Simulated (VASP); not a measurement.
Here is a VASP 6.6.1 calculation.

The input INCAR:

```
SYSTEM = YCl
PREC = Accurate ; ENCUT = 520
EDIFF = 1E-6 ; ISMEAR = -1
SIGMA = 0.02 ; LREAL = .False.
LASPH = .True. ; NELM = 60
ALGO = Normal ; ISIF = 2
LWAVE = .False. ; LCHARG = .False.
GGA = PS ; NBANDS = 26
```

KPOINTS

```
Automatic mesh
0
Gamma
  8 8 8
  0 0 0
```

POSCAR

```
YCl
1.0
    1.8949121292      1.0940280279      9.1750000000
   -1.8949121292      1.0940280279      9.1750000000
    0.0000000000     -2.1880560557      9.1750000000
Y Cl
2 2
Direct
    0.2168300000      0.2168300000      0.2168300000
    0.7831700000      0.7831700000      0.7831700000
    0.3883000000      0.3883000000      0.3883000000
    0.6117000000      0.6117000000      0.6117000000
```

Potentials or basis: VASP PAW PBE potentials, release 64 (Y_sv, Cl).

Command:

```console
$ cat potpaw_PBE.64/Y_sv/POTCAR potpaw_PBE.64/Cl/POTCAR > POTCAR
$ mpirun -np 1 vasp_std > vasp.out
```

**Question.** Predict the pressure.

**Answer.** -1.5 GPa.

**Question.** Predict the largest force.

**Answer.** 0.217 eV/Å.

Forces in eV/Å, atoms in the order of the input:
```
Y    0.000  0.000  0.217
Y    0.000  0.000 -0.217
Cl   0.000  0.000  0.121
Cl   0.000  0.000 -0.121
```

Caveat: the cell differs from its parent crystal (equal xx and yy strain of +1 %); the PAW data sets were made with another functional, which shifts forces and pressure a little.

Cost: the PBEsol single point behind this (4 atoms in its input) took 16 min of wall time on one MPI rank of Intel Xeon 8259CL. The host was shared with other jobs.
